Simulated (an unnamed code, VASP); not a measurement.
## MgSe in VASP and in the unnamed code

Contents of INCAR:

```
SYSTEM = MgSe
PREC = Accurate
ENCUT = 600
EDIFF = 1E-6
ISMEAR = 0
SIGMA = 0.01
LREAL = .False.
LASPH = .True.
NELM = 120
ALGO = Normal
ISIF = 2
LWAVE = .False.
LCHARG = .False.
GGA = PS
NBANDS = 11
GGA_COMPAT = .False.
```

File KPOINTS:

```
Automatic mesh
0
Gamma
  6 6 6
  0 0 0
```

Contents of POSCAR:

```
MgSe
1.0
    0.0144009221      2.9838156926      2.9464062574
    2.9838156926      0.0144009221      2.9464062574
    2.9982166146      2.9982166146     -0.0000000001
Mg Se
1 1
Direct
    0.0009865522      0.0009865522     -0.0009865522
    0.2490134478      0.2490134478      0.2509865522
```

Input for the unnamed code:

```yaml
crystal:
  lattice:
    - [0.0144009221, 2.9838156926, 2.9464062574]
    - [2.9838156926, 0.0144009221, 2.9464062574]
    - [2.9982166146, 2.9982166146, -1.0e-10]
  atoms:
    - { symbol: Mg, position: [0.0009865522, 0.0009865522, -0.0009865522] }
    - { symbol: Se, position: [0.2490134478, 0.2490134478, 0.2509865522] }
basis:
  ecutwfc: 420
kpoints:
  mp_grid: { grid: [6, 6, 6] }
  band_path:
    path:
      - [0.0, 0.0, 0.0]
      - [0.0, 0.0, 0.0]
      - [0.0, 0.0, 0.0]
      - [0.0, 0.0, 0.0]
      - [0.0, 0.0, 0.0]
      - [0.0, 0.0, 0.0]
      - [0.0, 0.0, 0.0]
      - [0.0, 0.0, 0.0]
      - [0.0, 0.0, 0.0]
      - [0.0, 0.0, 0.0]
      - [0.0, 0.0, 0.0]
      - [0.0, 0.0, 0.0]
      - [0.0, 0.0, 0.0]
      - [0.0, 0.0, 0.0]
      - [0.0, 0.0, 0.0]
      - [0.0, 0.0, 0.0]
      - [0.0, 0.0, 0.0]
      - [0.0, 0.0, 0.0]
      - [0.0, 0.0, 0.0]
      - [0.0, 0.0, 0.0]
      - [0.0, 0.0, 0.0]
      - [0.0, 0.0, 0.0]
      - [0.0, 0.0, 0.0]
      - [0.0, 0.0, 0.0]
      - [0.0, 0.0, 0.0]
      - [0.0, 0.0, 0.0]
      - [0.3, 0.3, 0.0]
      - [0.3166666667, 0.3166666667, 0.0]
      - [0.3333333333, 0.3333333333, 0.0]
      - [0.35, 0.35, 0.0]
      - [0.3666666667, 0.3666666667, 0.0]
      - [0.3833333333, 0.3833333333, 0.0]
      - [0.4, 0.4, 0.0]
      - [0.4166666667, 0.4166666667, 0.0]
      - [0.4333333333, 0.4333333333, 0.0]
      - [0.45, 0.45, 0.0]
      - [0.4666666667, 0.4666666667, 0.0]
      - [0.4833333333, 0.4833333333, 0.0]
      - [0.5, 0.5, 0.0]
      - [0.0, 0.3, 0.3]
      - [0.0, 0.3166666667, 0.3166666667]
      - [0.0, 0.3333333333, 0.3333333333]
      - [0.0, 0.35, 0.35]
      - [0.0, 0.3666666667, 0.3666666667]
      - [0.0, 0.3833333333, 0.3833333333]
      - [0.0, 0.4, 0.4]
      - [0.0, 0.4166666667, 0.4166666667]
      - [0.0, 0.4333333333, 0.4333333333]
      - [0.0, 0.45, 0.45]
      - [0.0, 0.4666666667, 0.4666666667]
      - [0.0, 0.4833333333, 0.4833333333]
      - [0.0, 0.5, 0.5]
      - [0.5, 0.5, 0.5]
      - [0.5, 0.5, 0.5]
      - [0.5, 0.5, 0.5]
      - [0.5, 0.5, 0.5]
      - [0.5, 0.5, 0.5]
      - [0.5, 0.5, 0.5]
      - [0.5, 0.5, 0.5]
      - [0.5, 0.5, 0.5]
      - [0.5, 0.5, 0.5]
      - [0.5, 0.5, 0.5]
      - [0.5, 0.5, 0.5]
      - [0.5, 0.5, 0.5]
      - [0.5, 0.5, 0.5]
      - [0.0, 0.0, 0.5]
      - [0.0, 0.0, 0.5]
      - [0.0, 0.0, 0.5]
      - [0.0, 0.0, 0.5]
      - [0.0, 0.0, 0.5]
      - [0.0, 0.0, 0.5]
      - [0.0, 0.0, 0.5]
      - [0.0, 0.0, 0.5]
      - [0.0, 0.0, 0.5]
      - [0.0, 0.0, 0.5]
      - [0.0, 0.0, 0.5]
      - [0.0, 0.0, 0.5]
      - [0.0, 0.0, 0.5]
    npoints: 1
hamiltonian:
  xc: pbesol
  pseudopotentials: { kind: paw, paw: { folder: soft_1 } }
scf:
  occupations: { method: fixed }
  n_extra_bands: 5
output:
  eigenvalues: true
```

Alike in both runs: task single point; functional PBEsol; k mesh 6 × 6 × 6; no spin polarisation.

```csv
,VASP,unnamed code
version,VASP 6.6.1,unnamed code
potentials or method,"VASP PAW PBE potentials, release 64 (Mg, Se)","scalar-relativistic, plane waves, PAW"
plane-wave cutoff (eV),600,420
occupations,"gaussian, width 0.01 eV",fixed
valence electrons in the cell,8,26
```

|  | VASP | unnamed code | unnamed code less VASP |
| --- | --- | --- | --- |
| gap on the k mesh at the Fermi level (eV) | 2.49 | 2.48 | -0.002 |
| least direct gap on the mesh (eV) | 2.49 | 2.48 | -0.002 |

VASP's potentials were made for PBE, not for PBEsol, and the unnamed code warns of the same on its side. VASP's potentials hold 8 valence electrons a cell and the unnamed code's 26, so a difference there can come from the potentials and not from the codes.

Run times:

- unnamed code: 0.91 s of wall time on 4 threads of an Intel Xeon 6975P-C (Granite Rapids), started by `dft run input.yaml --threads 4 --pin off --max-ram 10240MiB --backend cpu --events-out ev --progress --plain --runs-dir out`.

Each run was timed once on a host shared with other jobs, which can slow it. A run may also have computed things that aren't shown. The unnamed code was a development build. These times show the scale of the cost.
